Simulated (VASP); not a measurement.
# SnO2: single point with HSE06

The system is SnO2, a slab with vacuum.

```xyz
3
Lattice="3.1889 0.0000 0.0000 -1.5945 2.7617 0.0000 0.0000 0.0000 28.5337" Properties=species:S:1:pos:R:3 pbc="T T T"
Sn    0.0000    0.0000    9.0000
O     0.0000    1.8411    9.9912
O     1.5945    0.9206    8.0088
```

```yaml
Program: VASP 6.6.1
Task: single point
Functional: HSE06
Potentials_or_basis: VASP PAW PBE potentials, release 64 (Sn_d, O)
Cutoff: 520 eV
k_mesh: 6 × 6 × 1
Occupations: gaussian, width 0.01 eV
Spin: no spin polarisation
Dipole_correction: yes
Grid_for_exact_exchange_PRECFOCK: Normal
Further_INCAR_settings: ALGO = Normal; EDIFF = 1e-07; NBANDS = 20
Share_of_exact_exchange: 0.25
Screening_parameter: 0.2079 1/Å
```

```yaml
Largest_force: 0.150 eV/Å
Band_gap_on_the_k_mesh: 4.47 eV (least direct gap 5.07 eV)
```

Forces in eV/Å, atoms in the order of the input:
```
Sn   0.000  0.000  0.000
O    0.000  0.000 -0.150
O    0.000  0.000  0.150
```

Levels at points of the mesh, in eV from the valence-band top:
```csv
k point,band 10,band 11,band 12,band 13,band 14,band 15,band 16,band 17
"(0.00, 0.00, 0.00)",-1.10,-0.62,-0.60,-0.60,4.47,7.68,9.42,9.45
"(0.50, 0.00, 0.00)",-3.04,-1.23,-0.19,-0.13,7.70,9.52,12.71,13.26
```

Run time: 31 min on 1 thread of Intel Xeon 8259CL, with other jobs on the host, peak memory 0.5 GiB.

Caveat: the PAW data sets were made with another functional, which shifts forces and pressure a little; spin-orbit coupling is left out, which moves the levels of the heavy elements.
